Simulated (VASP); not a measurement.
**AlGa2N2: single point with PBE**

Crystal: AlGa2N2.

```
Al Ga N
1.0
    -1.72830    1.72830    5.98430
     1.72830   -1.72830    5.98430
     1.72830    1.72830   -5.98430
Al Ga N
1 2 2
Cartesian
  0.0000 0.0000 0.0000
  0.0000 0.0000 3.9972
  0.0000 0.0000 7.9714
  0.0000 1.7283 2.9922
  1.7283 0.0000 2.9922
```

The cell was generated, and may not be a known phase.

* Program: VASP 6.6.1
* Task: single point
* Functional: PBE
* Potentials or basis: VASP PAW PBE potentials, release 64 (Al, Ga_d, N)
* Cutoff: 520 eV
* k mesh: 8 × 8 × 8
* Occupations: gaussian, width 0.1 eV
* Spin: no spin polarisation

* Pressure: 8.3 GPa
* Largest force: 0.004 eV/Å
* Band gap on the k mesh: zero (an odd number of electrons rules out a gap without spin polarisation)

Forces in eV/Å, atoms in the order of the input:
```
Al   0.000  0.000  0.000
Ga   0.000  0.000  0.004
Ga   0.000  0.000 -0.004
N    0.000  0.000  0.000
N    0.000  0.000  0.000
```

Stress tensor (GPa, compression positive):
```
12.91  0.00  0.00
 0.00 12.91  0.00
 0.00  0.00 -1.04
```

Levels at points of the mesh, in eV from the Fermi level:
```
           k point  band 16  band 17  band 18  band 19  band 20  band 21  band 22  band 23  band 24  band 25
(0.00, 0.00, 0.00)    -5.11    -1.02    -0.07    -0.07     0.64     2.76     3.46     3.46     3.55     5.89
(0.50, 0.00, 0.00)    -3.34    -2.99    -2.98    -2.62    -2.38     0.78     1.79     5.37     5.98     7.23
(0.50, 0.50, 0.00)    -4.11    -2.20    -1.31    -0.85     0.21     0.36     1.24     1.24     2.77     3.79
(0.50, 0.50, 0.50)    -3.97    -3.20    -0.98    -0.04    -0.04     3.09     4.24     4.24     5.85     6.01
```

Wall time 11 min on 1 thread of Intel Xeon 8259CL (shared host), peak memory 0.35 GiB.

Caveat: the stress differs along the axes, from -1 to 13 GPa.
